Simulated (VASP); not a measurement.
Ge4S: single point with PBE

Crystal: Ge4S.

```
Ge S
1.0
     2.81134    1.62313    4.24990
    -2.81134    1.62313    4.24990
     0.00000   -3.24625    4.24990
Ge S
4 1
Direct
  0.31640 0.81656 0.31640
  0.31640 0.31640 0.81656
  0.81656 0.31640 0.31640
  0.31687 0.31687 0.31687
  0.83525 0.83525 0.83525
```

The cell was generated, and may not be a known phase.

```yaml
Program: VASP 6.6.1
Task: single point
Functional: PBE
Potentials_or_basis: VASP PAW PBE potentials, release 64 (Ge_d, S)
Cutoff: 500 eV
k_mesh: 4 × 4 × 4
Occupations: gaussian, width 0.2 eV
Spin: no spin polarisation
```

| Quantity | Value |
| --- | --- |
| Pressure | 0.3 GPa |
| Largest force | 0.020 eV/Å |
| Band gap on the k mesh | zero (bands 31 and 32 overlap by 2.60 eV) |

Forces in eV/Å, atoms in the order of the input:
```
Ge  -0.015  0.008  0.008
Ge   0.000 -0.017  0.008
Ge   0.015  0.008  0.008
Ge   0.000  0.000 -0.020
S    0.000  0.000 -0.005
```

Stress tensor (GPa, compression positive):
```
 0.44  0.00  0.00
 0.00  0.44  0.00
 0.00  0.00 -0.10
```

Levels at points of the mesh, in eV from the Fermi level:
| k point | band 28 | band 29 | band 30 | band 31 | band 32 | band 33 | band 34 | band 35 |
| --- | --- | --- | --- | --- | --- | --- | --- | --- |
| (0.00, 0.00, 0.00) | -4.74 | -2.47 | -1.30 | -1.30 | -0.82 | 3.06 | 3.06 | 3.66 |
| (0.50, 0.00, 0.00) | -1.91 | -1.86 | -1.40 | -0.90 | 0.91 | 1.74 | 2.11 | 2.49 |
| (0.50, 0.50, 0.00) | -1.83 | -1.69 | -0.50 | 0.74 | 1.59 | 1.94 | 2.00 | 2.42 |
| (0.50, 0.50, 0.50) | -4.09 | -1.19 | 1.78 | 1.78 | 2.07 | 2.07 | 2.22 | 3.27 |

Run time: 53 s on 1 thread of Intel(R) Xeon(R) Processor (Emerald Rapids), with other jobs on the host, peak memory 0.25 GiB.
